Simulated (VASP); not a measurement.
# PN (Pm-3m) in VASP: further runs

PN is run at these levels: PBE+D3(BJ); tasks: single point, relaxation of cell and atoms.

Program: VASP 6.6.1. These are calculated values, not measurements. Logs are shortened: lines on timing, memory, paths and dates and some standing lists are left out, and cuts for length are marked.

### 1 The cell of the first run

Symmetry: Pm-3m, No. 221, cubic system. Conventional cell: a = 3.153 Å, b = 3.153 Å, c = 3.153 Å, α = 90.00°, β = 90.00°, γ = 90.00°. P (site symmetry m-3m) has 8 N at 2.73 Å and 6 P at 3.15 Å within 3.6 Å. N (site symmetry m-3m) has 8 P at 2.73 Å and 6 N at 3.15 Å within 3.6 Å.

The cell was generated, and may not be a known phase.

### 2 Single point, PBE+D3(BJ)

Contents of INCAR:

```
PREC = Accurate
ENCUT = 600
EDIFF = 1E-6
ISMEAR = 0
SIGMA = 0.1
LREAL = False
LASPH = True
NELM = 120
ALGO = Normal
ISIF = 2
LWAVE = False
LCHARG = False
GGA = PE
IVDW = 12
NBANDS = 12
GGA_COMPAT = False
```

Contents of KPOINTS:

```
Automatic mesh
0
Gamma
  6 6 6
```

Contents of POSCAR:

```
PN
1.0
    3.1530588100      0.0000000000      0.0000000000
    0.0000000000      3.1530588100      0.0000000000
    0.0000000000      0.0000000000      3.1530588100
P N
1 1
Direct
    0.5000000000      0.5000000000      0.5000000000
    0.0000000000      0.0000000000      0.0000000000
```

Potentials or basis: VASP PAW PBE potentials, release 64 (P, N).

Command:

```bash
> cat potpaw_PBE.64/P/POTCAR potpaw_PBE.64/N/POTCAR > POTCAR
> mpirun -np 1 vasp_std > vasp.out
```

OUTCAR:

```text
PREC = Accurate
   ENCUT = 600
   EDIFF = 1E-6
   ISMEAR = 0
   LREAL = False
   LASPH = True
   NELM = 120
   ISIF = 2
   GGA = PE
   IVDW = 12
 IVDW          = 12

 ion  position               nearest neighbor table
   1  0.500  0.500  0.500-
   2  0.000  0.000  0.000-

  LATTYP: Found a simple cubic cell.
 ALAT       =     3.1530588100

  Lattice vectors:

 A1 = (   3.1530588100,   0.0000000000,   0.0000000000)
 A2 = (   0.0000000000,   3.1530588100,   0.0000000000)
 A3 = (   0.0000000000,   0.0000000000,   3.1530588100)

Analysis of symmetry for initial positions (statically):
=====================================================================
 Subroutine PRICEL returns:
 Original cell was already a primitive cell.

 Routine SETGRP: Setting up the symmetry group for a
 simple cubic supercell.

 Subroutine GETGRP returns: Found 48 space group operations
 (whereof 48 operations were pure point group operations)
 out of a pool of 48 trial point group operations.

The static configuration has the point symmetry O_h .

Analysis of symmetry for dynamics (positions and initial velocities):
=====================================================================
 Subroutine PRICEL returns:
 Original cell was already a primitive cell.

 Routine SETGRP: Setting up the symmetry group for a
 simple cubic supercell.

 Subroutine GETGRP returns: Found 48 space group operations
 (whereof 48 operations were pure point group operations)
 out of a pool of 48 trial point group operations.

The dynamic configuration has the point symmetry O_h .

 Subroutine INISYM returns: Found 48 space group operations
 (whereof 48 operations are pure point group operations),
 and found     1 'primitive' translations

----------------------------------------------------------------------------------------

                                     Primitive cell

  volume of cell :      31.3470

  direct lattice vectors                    reciprocal lattice vectors
     3.153058810  0.000000000  0.000000000     0.317152346  0.000000000  0.000000000
     0.000000000  3.153058810  0.000000000     0.000000000  0.317152346  0.000000000
     0.000000000  0.000000000  3.153058810     0.000000000  0.000000000  0.317152346

  length of vectors
     3.153058810  3.153058810  3.153058810     0.317152346  0.317152346  0.317152346

  position of ions in fractional coordinates (direct lattice)
     0.500000000  0.500000000  0.500000000
     0.000000000  0.000000000  0.000000000

  ion indices of the primitive-cell ions
   primitive index   ion index
                 1           1
                 2           2

----------------------------------------------------------------------------------------

 KPOINTS: Automatic mesh

Automatic generation of k-mesh.
 Grid dimensions read from file:
 generate k-points for:    6    6    6

 Generating k-lattice:

  Cartesian coordinates                     Fractional coordinates (reciprocal lattice)
     0.052858724  0.000000000  0.000000000     0.166666667  0.000000000  0.000000000
     0.000000000  0.052858724  0.000000000     0.000000000  0.166666667  0.000000000
     0.000000000  0.000000000  0.052858724     0.000000000  0.000000000  0.166666667

  Length of vectors
     0.052858724  0.052858724  0.052858724

  Shift w.r.t. Gamma in fractional coordinates (k-lattice)
     0.000000000  0.000000000  0.000000000

 Subroutine IBZKPT returns following result:
 ===========================================

 Found     20 irreducible k-points:

 Following reciprocal coordinates:
            Coordinates               Weight
  0.000000  0.000000  0.000000      1.000000
  0.166667  0.000000  0.000000      6.000000
  0.333333  0.000000  0.000000      6.000000
  0.500000  0.000000  0.000000      3.000000
  0.166667  0.166667  0.000000     12.000000
  0.333333  0.166667  0.000000     24.000000
[... 12 lines left out ...]
  0.500000  0.500000  0.333333      6.000000
  0.500000  0.500000  0.500000      1.000000
   k-points           NKPTS =     20   k-points in BZ     NKDIM =     20   number of bands    NBANDS=     12
   number of dos      NEDOS =    301   number of ions     NIONS =      2
   total plane-waves  NPLWV =  21952
   dimension x,y,z NGX =    28 NGY =   28 NGZ =   28
   dimension x,y,z NGXF=    56 NGYF=   56 NGZF=   56
   ions per type =               1   1
   NGX,Y,Z   is equivalent  to a cutoff of  14.76, 14.76, 14.76 a.u.
   NGXF,Y,Z  is equivalent  to a cutoff of  29.53, 29.53, 29.53 a.u.
 SYSTEM =  unknown system
   PREC   = accura    normal or accurate (medium, high low for compatibility)
   ISTART =      0    job   : 0-new  1-cont  2-samecut
   ICHARG =      2    charge: 1-file 2-atom 10-const
   ISPIN  =      1    spin polarized calculation?
   LNONCOLLINEAR =      F non collinear calculations
   LSORBIT =      F    spin-orbit coupling
   LASPH  =      T    aspherical Exc in radial PAW
   ENCUT  =  600.0 eV  44.10 Ry    6.64 a.u.   6.30  6.30  6.30*2*pi/ulx,y,z
[... 68 lines left out ...]
      8       7.6952      0.00000
      9      10.4574      0.00000
     10      10.4574      0.00000
     11      18.3733      0.00000
     12      19.6532      0.00000

 k-point     2 :       0.1667    0.0000    0.0000
  band No.  band energies     occupation
      1     -10.4032      2.00000
      2      -4.6791      2.00000
      3       2.0417      2.00000
      4       2.6042      2.00000
      5       2.6042      2.00000
      6       6.5731      0.00000
      7       7.3775      0.00000
      8       7.3775      0.00000
      9      10.7829      0.00000
     10      12.3247      0.00000
     11      18.9385      0.00000
     12      18.9385      0.00000

 k-point     3 :       0.3333    0.0000    0.0000
  band No.  band energies     occupation
      1      -9.6259      2.00000
      2      -5.8067      2.00000
      3       1.9944      2.00000
      4       3.2244      2.00000
      5       3.2244      2.00000
      6       4.8850      0.00000
      7       6.5750      0.00000
      8       6.5750      0.00000
      9      11.6320      0.00000
     10      15.3588      0.00000
     11      18.0628      0.00000
     12      18.0628      0.00000

 k-point     4 :       0.5000    0.0000    0.0000
  band No.  band energies     occupation
      1      -8.9749      2.00000
      2      -6.6649      2.00000
      3       2.3932      2.00000
      4       3.6926      1.97333
      5       3.6926      1.97333
      6       3.8595      0.88604
      7       6.0049      0.00000
      8       6.0049      0.00000
      9      12.2623      0.00000
     10      16.8519      0.00000
     11      17.2846      0.00000
     12      17.7790      0.00000

 k-point     5 :       0.1667    0.1667    0.0000
  band No.  band energies     occupation
      1     -10.1269      2.00000
      2      -4.8992      2.00000
      3       1.2031      2.00000
      4       2.8271      2.00000
      5       3.2754      2.00000
      6       5.5056      0.00000
      7       7.1447      0.00000
      8       7.1713      0.00000
      9      11.8741      0.00000
     10      13.3851      0.00000
     11      17.3824      0.00000
     12      18.1725      0.00000
[... 168 lines left out ...]
      1      -8.2789      2.00000
      2      -4.8116      2.00000
      3       0.8936      2.00000
      4       0.8936      2.00000
      5       1.2935      2.00000
      6       4.3176      0.00000
      7       4.3176      0.00000
      8       5.9655      0.00000
      9      14.6385      0.00000
     10      15.6708      0.00000
     11      15.6708      0.00000
     12      19.5173      0.00000

 k-point    18 :       0.5000    0.3333    0.3333
  band No.  band energies     occupation
      1      -8.0595      2.00000
      2      -4.5141      2.00000
      3       0.2823      2.00000
      4       0.7840      2.00000
      5       2.1717      2.00000
      6       2.7039      2.00000
      7       4.7746      0.00000
      8       5.1939      0.00000
      9      14.5362      0.00000
     10      15.5963      0.00000
     11      15.7032      0.00000
     12      19.7794      0.00000

 k-point    19 :       0.5000    0.5000    0.3333
  band No.  band energies     occupation
      1      -7.9093      2.00000
      2      -3.9870      2.00000
      3       0.3159      2.00000
      4       0.3159      2.00000
      5       2.2600      2.00000
      6       3.0834      2.00000
      7       3.8700      0.77041
      8       3.8700      0.77041
      9      14.8990      0.00000
     10      15.6305      0.00000
     11      15.6305      0.00000
     12      20.5464      0.00000

 k-point    20 :       0.5000    0.5000    0.5000
  band No.  band energies     occupation
      1      -7.7831      2.00000
      2      -3.5491      2.00000
      3       1.7496      2.00000
      4       1.7496      2.00000
      5       1.7496      2.00000
      6       2.0491      2.00000
      7       2.0491      2.00000
      8       2.0491      2.00000
      9      15.6611      0.00000
     10      15.6611      0.00000
     11      15.6611      0.00000
     12      23.8304      0.00000

------------------------ aborting loop because EDIFF is reached ----------------------------------------

 Edisp (eV)   -0.48020

 E8    (eV) :    -0.1631

  FORCE on cell =-STRESS in cart. coord.  units (eV):
  Direction    XX          YY          ZZ          XY          YZ          ZX
  --------------------------------------------------------------------------------------
  -------------------------------------------------------------------------------------
  Total      -5.03921    -5.03921    -5.03921    -0.00000     0.00000    -0.00000
  in kB    -257.55900  -257.55900  -257.55900    -0.00000     0.00000    -0.00000
  external pressure =     -257.56 kB  Pullay stress =        0.00 kB

 VOLUME and BASIS-vectors are now :
 -----------------------------------------------------------------------------
  energy-cutoff  :      600.00
  volume of cell :       31.35
      direct lattice vectors                 reciprocal lattice vectors
     3.153058810  0.000000000  0.000000000     0.317152346  0.000000000  0.000000000
     0.000000000  3.153058810  0.000000000     0.000000000  0.317152346  0.000000000
     0.000000000  0.000000000  3.153058810     0.000000000  0.000000000  0.317152346

 POSITION                                       TOTAL-FORCE (eV/Angst)
 -----------------------------------------------------------------------------------
      1.57653      1.57653      1.57653         0.000000      0.000000      0.000000
      0.00000      0.00000      0.00000         0.000000      0.000000      0.000000
 -----------------------------------------------------------------------------------
    total drift:                               -0.000000      0.000000      0.000000

  FREE ENERGIE OF THE ION-ELECTRON SYSTEM (eV)
  ---------------------------------------------------
  free  energy   TOTEN  =        -8.9623892073 eV

  energy  without entropy=       -8.9541880483  energy(sigma->0) =       -8.95828863
```

Run time: 11 s. Hardware: 1 thread of Intel Xeon (Emerald Rapids), shared host; peak memory 0.16 GiB.

Results:

```yaml
Free_energy: -8.9624 eV
Pressure: -25.8 GPa
Band_gap_on_the_k_mesh: zero (bands 5 and 6 overlap by 2.06 eV)
Dispersion_energy_per_atom: -0.240 eV
```

Levels at points of the mesh, in eV from the Fermi level:
| k point | band 1 | band 2 | band 3 | band 4 | band 5 | band 6 | band 7 | band 8 | band 9 | band 10 |
| --- | --- | --- | --- | --- | --- | --- | --- | --- | --- | --- |
| (0.00, 0.00, 0.00) | -14.54 | -8.12 | -1.48 | -1.48 | -1.48 | 3.85 | 3.85 | 3.85 | 6.61 | 6.61 |
| (0.50, 0.00, 0.00) | -12.82 | -10.51 | -1.46 | -0.16 | -0.16 | 0.01 | 2.16 | 2.16 | 8.41 | 13.00 |
| (0.50, 0.50, 0.00) | -12.10 | -8.76 | -4.86 | -4.86 | 0.26 | 2.74 | 2.74 | 2.97 | 8.53 | 10.39 |
| (0.50, 0.50, 0.50) | -11.63 | -7.40 | -2.10 | -2.10 | -2.10 | -1.80 | -1.80 | -1.80 | 11.81 | 11.81 |

Caveat: the cell stands under tension.

### 3 Relaxation of cell and atoms, PBE+D3(BJ), collinear spin, ferromagnetic start

Contents of INCAR:

```
SYSTEM = PN
ALGO     = Normal         ! electronic algorithm
EDIFF    = 1E-7           ! SCF threshold, eV
EDIFFG   = -0.04          ! ionic threshold
ENCUT    = 600            ! plane-wave cutoff, eV
GGA      = PE             ! functional
GGA_COMPAT= .False.      
IBRION   = 2              ! ionic algorithm
ISIF     = 3              ! what is computed and relaxed
ISMEAR   = 0              ! smearing method
ISPIN    = 2              ! spin polarisation
IVDW     = 12             ! dispersion correction
LASPH    = .True.         ! aspherical terms in the spheres
LCHARG   = .False.        ! write CHGCAR
LORBIT   = 11             ! projections on sites
LREAL    = .False.        ! projectors in reciprocal space
LWAVE    = .False.        ! write WAVECAR
MAGMOM   = 0 1            ! initial moments
NELM     = 200            ! most SCF steps
NELMIN   = 4            
NSW      = 90             ! ionic steps
PREC     = Accurate       ! precision mode
SIGMA    = 0.1            ! smearing width, eV
```

Contents of KPOINTS:

```
k-points
0
Gamma
  6 6 6
  0 0 0
```

POSCAR is that of step 2.

Potentials or basis: VASP PAW PBE potentials, release 64 (P, N).

Command:

```bash
> cat potpaw_PBE.64/P/POTCAR potpaw_PBE.64/N/POTCAR > POTCAR
> mpirun -np 1 vasp_std > vasp.out
```

It took 2.6 min on 1 thread of Intel Xeon (Emerald Rapids), shared host; peak memory 0.19 GiB.

The run converged. Its results:

```yaml
Free_energy: -10.7076 eV
Relaxed_volume: 9.23 Å³/atom
Relaxed_cell: a = 2.643 Å, b = 2.643 Å, c = 2.643 Å, α = 90.00°, β = 90.00°, γ = 90.00°
Space_group_after_relaxing_to_0.1_Å: Pm-3m (No. 221)
Energy_gained_by_relaxing: 865.9 meV/atom
Ionic_steps: 14
Pressure_after_relaxing: -0.5 GPa
Band_gap_on_the_k_mesh: zero (filled and empty bands overlap)
Net_moment: 0.00 μB per cell
Valence_electrons_inside_the_program's_atomic_spheres: P 2.21; N 3.50
Dispersion_energy_per_atom: -0.358 eV
```

Step by step:
```
step  energy change (eV)  largest force (eV/Å)  pressure (GPa)  volume (Å³)
   1              0.0000                0.0000          -24.92        31.35
   2             -1.5511                0.0000          -17.20        21.54
   3             -1.7119                0.0000           -6.22        19.32
   4             -1.7317                0.0000            1.01        18.31
   5             -1.7316                0.0000           -1.10        18.52
   6             -1.7316                0.0000           -1.06        18.52
   7             -1.7317                0.0000           -0.93        18.50
   8             -1.7317                0.0000           -0.92        18.50
   9             -1.7317                0.0000           -0.92        18.50
  10             -1.7317                0.0000           -0.90        18.50
  11             -1.7317                0.0000           -0.88        18.50
  12             -1.7317                0.0000           -0.83        18.49
  13             -1.7318                0.0000           -0.72        18.48
  14             -1.7319                0.0000           -0.50        18.46
```

Final structure:
```cif
data_structure
_symmetry_space_group_name_H-M 'P 1'
_symmetry_Int_Tables_number 1
_cell_length_a 2.6428
_cell_length_b 2.6428
_cell_length_c 2.6428
_cell_angle_alpha 90.000
_cell_angle_beta 90.000
_cell_angle_gamma 90.000
_cell_volume 18.46
loop_
_atom_site_label
_atom_site_type_symbol
_atom_site_fract_x
_atom_site_fract_y
_atom_site_fract_z
_atom_site_occupancy
P1 P 0.50000 0.50000 0.50000 1
N1 N 0.00000 0.00000 0.00000 1
```

Levels at points of the mesh, in eV from the Fermi level:
Spin up:
| k point | band 2 | band 3 | band 4 | band 5 | band 6 | band 7 | band 8 | band 9 |
| --- | --- | --- | --- | --- | --- | --- | --- | --- |
| (0.00, 0.00, 0.00) | -5.74 | -3.19 | -3.19 | -3.19 | 4.88 | 4.88 | 7.59 | 7.59 |
| (0.50, 0.00, 0.00) | -14.11 | -1.21 | -1.21 | -0.38 | 1.73 | 4.01 | 4.01 | 7.72 |
| (0.50, 0.50, 0.00) | -9.32 | -9.15 | -9.15 | -0.16 | 4.86 | 4.86 | 6.17 | 10.30 |
| (0.50, 0.50, 0.50) | -5.31 | -5.31 | -5.31 | -5.26 | -3.69 | -3.69 | -3.69 | 15.86 |
Spin down:
```csv
k point,band 1,band 2,band 3,band 4,band 5,band 6,band 7,band 8,band 9,band 10
"(0.00, 0.00, 0.00)",-20.01,-5.74,-3.19,-3.19,-3.19,4.88,4.88,7.59,7.59,7.59
"(0.50, 0.00, 0.00)",-16.44,-14.11,-1.21,-1.21,-0.38,1.73,4.01,4.01,7.72,14.00
"(0.50, 0.50, 0.00)",-14.08,-9.32,-9.15,-9.15,-0.16,4.86,4.86,6.17,10.30,13.09
"(0.50, 0.50, 0.50)",-12.47,-5.31,-5.31,-5.31,-5.26,-3.69,-3.69,-3.69,15.86,15.86
```

Caveat: the volume moved by over 15 % at a fixed basis, so the end points are rough.

### 4 Single point, PBE+D3(BJ), collinear spin, ferromagnetic start

This run uses another cell than the first one, of 9.22 Å³/atom.

Contents of INCAR:

```
ALGO     = Normal         # electronic algorithm
EDIFF    = 1E-6           # SCF threshold, eV
ENCUT    = 600            # plane-wave cutoff, eV
GGA      = PE             # functional
GGA_COMPAT= F            
ISIF     = 2              # what is computed and relaxed
ISMEAR   = 0              # smearing method
ISPIN    = 2              # spin polarisation
IVDW     = 12             # dispersion correction
LASPH    = T              # aspherical terms in the spheres
LCHARG   = F              # write CHGCAR
LORBIT   = 11             # projections on sites
LREAL    = F              # projectors in reciprocal space
LWAVE    = F              # write WAVECAR
MAGMOM   = 0 1            # initial moments
NBANDS   = 16             # bands
NELM     = 200            # most SCF steps
PREC     = Accurate       # precision mode
SIGMA    = 0.1            # smearing width, eV
```

Contents of KPOINTS:

```
k-points
0
Gamma
  6 6 6
```

Contents of POSCAR:

```
PN
1.0
    2.6417683498      0.0000000000      0.0000000000
    0.0000000000      2.6417683498      0.0000000000
    0.0000000000      0.0000000000      2.6417683498
P N
1 1
Direct
    0.5000000000      0.5000000000      0.5000000000
    0.0000000000      0.0000000000      0.0000000000
```

Command:

```bash
> cat potpaw_PBE.64/P/POTCAR potpaw_PBE.64/N/POTCAR > POTCAR
> mpirun -np 1 vasp_std > vasp.out
```

Wall time 22 s (1 thread of AMD EPYC (Zen 3), shared host); peak memory 0.12 GiB.

Results (log left out):

```yaml
Free_energy: -10.6938 eV
Pressure: -0.5 GPa
Band_gap_on_the_k_mesh: zero (filled and empty bands overlap)
Net_moment: 0.00 μB per cell
Valence_electrons_inside_the_program's_atomic_spheres: P 2.21; N 3.53
Dispersion_energy_per_atom: -0.358 eV
```

Levels at points of the mesh, in eV from the Fermi level:
Spin up:
```
           k point  band 3  band 4  band 5  band 6  band 7  band 8
(0.00, 0.00, 0.00)   -3.20   -3.20   -3.20    4.87    4.87    7.59
(0.50, 0.00, 0.00)   -1.22   -1.22   -0.38    1.73    4.01    4.01
(0.50, 0.50, 0.00)   -9.16   -9.16   -0.17    4.86    4.86    6.18
(0.50, 0.50, 0.50)   -5.32   -5.32   -5.26   -3.70   -3.70   -3.70
```
Spin down:
```
           k point  band 1  band 2  band 3  band 4  band 5  band 6  band 7  band 8  band 9  band 10
(0.00, 0.00, 0.00)  -20.03   -5.73   -3.20   -3.20   -3.20    4.87    4.87    7.59    7.59     7.59
(0.50, 0.00, 0.00)  -16.46  -14.13   -1.22   -1.22   -0.38    1.73    4.01    4.01    7.72    14.00
(0.50, 0.50, 0.00)  -14.09   -9.32   -9.16   -9.16   -0.17    4.86    4.86    6.18   10.30    12.66
(0.50, 0.50, 0.50)  -12.47   -5.32   -5.32   -5.32   -5.26   -3.70   -3.70   -3.70   15.87    15.87
```

Caveat: the k points lie up to 0.40 Å⁻¹ apart, too coarse for converged energies and pressures of a metal.

### 5 The runs side by side

```csv
task,spin,cell,gap on the mesh (eV),pressure (GPa),moment (μB)
single point,off,"a = 3.153 Å, 2 atoms",none,-25.8,-
relaxation of cell and atoms,"collinear, ferromagnetic start","relaxed from a = 3.153 Å, 2 atoms",none,-0.5,0.00
single point,"collinear, ferromagnetic start","a = 2.642 Å, 2 atoms",none,-0.5,0.00
```

Alike in all rows: level PBE+D3(BJ); potentials or basis VASP PAW PBE potentials, release 64 (P, N); k mesh 6 × 6 × 6; cutoff (eV) 600; smearing gaussian 0.1 eV.

Caveats: some runs use coarse meshes; the cell stands under tension (at least some runs); the volume moved by over 15 % at a fixed basis, so the end points are rough (at least some runs).

Absolute energies hang on the potentials; compare differences alone.
